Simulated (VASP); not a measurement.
Runs of VASP 6.6.1 on K2S. The structure is that of space group Fm-3m (No. 225), or close to it. The cells are those of the table. 

```csv
level,potentials or basis,cell,cutoff (eV),gap on the mesh (eV),pressure (GPa)
r2SCAN,"VASP PAW PBE potentials, release 64 (K_sv, S)","a = 5.242 Å, angles 60.0°, 3 atoms",550,2.75,0.0
r2SCAN,"VASP PAW PBE potentials, release 64 (K_sv, S)","a = 5.135 Å, angles 60.0°, 3 atoms",550,(a),1.4
LDA,"VASP PAW LDA potentials, release 64 (K_sv, S)","a = 5.135 Å, angles 60.0°, 3 atoms",500,2.25,(b)
LDA,"VASP PAW LDA potentials, release 64 (K_sv, S)","a = 5.172 Å, angles 60.0°, 3 atoms",500,2.20,-1.0
LDA,"VASP PAW LDA potentials, release 64 (K_sv, S)","a = 5.242 Å, angles 60.0°, 3 atoms",500,2.10,-1.7
```

Alike in all rows: task single point; no spin polarisation; k mesh 6 × 6 × 6; smearing fermi-dirac 0.05 eV.

**Question.** Fill in the values left out.

**Answer.** (a) 2.91; (b) -0.6.

Caveats: the PAW data sets were made with another functional, which shifts forces and pressure a little (at least some runs).

A k mesh can miss the band edges.

Wall times with 3 atoms in the input: LDA single point (3 runs), 33 to 37 s each; r2SCAN single point (2 runs), 1.9 to 2.4 min each. They ran on one MPI rank of Intel Xeon Platinum 8375C (Ice Lake). Launch command: `mpirun -np 1 vasp_std > vasp.out`. Each time covers all that its run computed. The hosts were shared with other jobs.
